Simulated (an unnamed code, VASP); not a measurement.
**One calculation of P, two programs**

Contents of INCAR:

```
SYSTEM = P
PREC = Accurate ; ENCUT = 600
EDIFF = 1E-7 ; ISMEAR = 0
SIGMA = 0.1 ; LREAL = .FALSE.
LASPH = .TRUE. ; NELM = 100
ALGO = Normal ; ISIF = 3
LWAVE = .FALSE. ; LCHARG = .FALSE.
GGA = PE ; IBRION = 2
NSW = 90 ; EDIFFG = -0.04
```

File KPOINTS:

```
Automatic mesh
0
G
  6 6 6
  0 0 0
```

POSCAR

```
P
1.0
    0.0000000000      3.1559886380      3.1559886380
    3.1559886380      0.0000000000      3.1559886380
    3.1559886380      3.1559886380      0.0000000000
P
2
Direct
    0.5000000000      0.5000000000      0.5000000000
    0.7500000000      0.7500000000      0.7500000000
```

Input for the unnamed code:

```yaml
crystal:
  lattice:
    - [0.0, 3.155988638, 3.155988638]
    - [3.155988638, 0.0, 3.155988638]
    - [3.155988638, 3.155988638, 0.0]
  atoms:
    - { symbol: P, position: [0.5, 0.5, 0.5] }
    - { symbol: P, position: [0.75, 0.75, 0.75] }
basis:
  ecutwfc: 420
kpoints:
  mp_grid: { grid: [6, 6, 6] }
hamiltonian:
  xc: pbe
scf:
  occupations: { method: gaussian, width: 0.1 }
  lower_state_search: "off"
output:
  forces: true
  stress: true
  eigenvalues: true
relax:
  adjacent_minimum: "off"
  f_tol: 0.04
  max_steps: 70
  cell: { stress_tol: 0.4 }
```

Alike in both runs: task relaxation of cell and atoms; functional PBE; k mesh 6 × 6 × 6; occupations gaussian, width 0.1 eV; no spin polarisation.

```csv
,VASP,unnamed code
version,VASP 6.6.1,unnamed code
potentials or method,"VASP PAW PBE potentials, release 64 (P)","scalar-relativistic, plane waves, PAW"
plane-wave cutoff (eV),600,420
valence electrons in the cell,10,10
```

VASP gave:

```
gap on the k mesh at the Fermi level, each at its own relaxed structure (eV)  : none
relaxed volume (Å³/atom)                                                      : 21.45
relaxed length of the cell vector where the two differ most in proportion (Å) : 3.929
```

Question: Which values does the unnamed code return?

Answer: gap on the k mesh at the Fermi level, each at its own relaxed structure (eV): none; relaxed volume (Å³/atom): 21.49; relaxed length of the cell vector where the two differ most in proportion (Å): 3.932.

A gap of «none» marks a metal or a gap that the smearing closes.

Noted on VASP's run: the volume moved by over 15 %.
